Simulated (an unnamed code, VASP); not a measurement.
**Two plane-wave programs on SiO2**

```xyz
12
Lattice="5.0487 0.0000 0.0000 0.0000 5.0487 0.0000 0.0000 0.0000 7.0135" Properties=species:S:1:pos:R:3 pbc="T T T"
Si    4.0152    4.0152    3.5068
Si    3.5579    1.4908    1.7534
Si    1.0335    1.0335    0.0000
Si    1.4908    3.5579    5.2601
O     1.3074    2.0456    5.7882
O     0.4788    3.8317    4.0348
O     3.7413    3.0031    2.2815
O     4.5699    1.2170    0.5281
O     3.8317    0.4788    2.9787
O     3.0031    3.7413    4.7321
O     1.2170    4.5699    6.4855
O     2.0456    1.3074    1.2253
```

Alike in both runs: functional r2SCAN; k mesh 6 × 6 × 4; occupations fermi-dirac, width 0.02 eV; no spin polarisation.

The unnamed code relaxed the structure, and its values are those at the end. VASP's run is a single point on that final structure, the one shown.

|  | VASP | unnamed code |
| --- | --- | --- |
| version | VASP 6.6.1 | unnamed code |
| potentials or method | VASP PAW PBE potentials, release 64 (Si, O) | PAW plane waves |
| plane-wave cutoff (eV) | 520 | 500 |
| valence electrons in the cell | 64 | 64 |

|  | VASP | unnamed code | unnamed code less VASP |
| --- | --- | --- | --- |
| gap on the k mesh at the Fermi level (eV) | 6.26 | 6.26 | +0.005 |
| pressure (GPa) | -0.5 | -0.6 | -0.12 |
| rms of the force components (eV/Å) | 0.009 | 0.005 | -0.0039 |

VASP's potentials were made for PBE, not for r2SCAN. The unnamed code's warnings: stress scf threshold loose.

How long it took:

|  | unnamed code | VASP |
| --- | --- | --- |
| wall time | 157 s | not given |
| run on | 4 threads | 1 core |
| processor | Arm Neoverse N1 | Intel Xeon 6975P-C (Granite Rapids) |
| launch command | `dft run input.yaml --threads 4 --pin off --max-ram 10240MiB --backend cpu --events-out ev --progress --plain --runs-dir out` | `mpirun -np 1 vasp_std > vasp.out` |

Each run was timed once on a host shared with other jobs, which can slow it. The unnamed code's time covers its whole relaxation, of 5 steps. The unnamed code was a development build. These times show the scale of the cost.
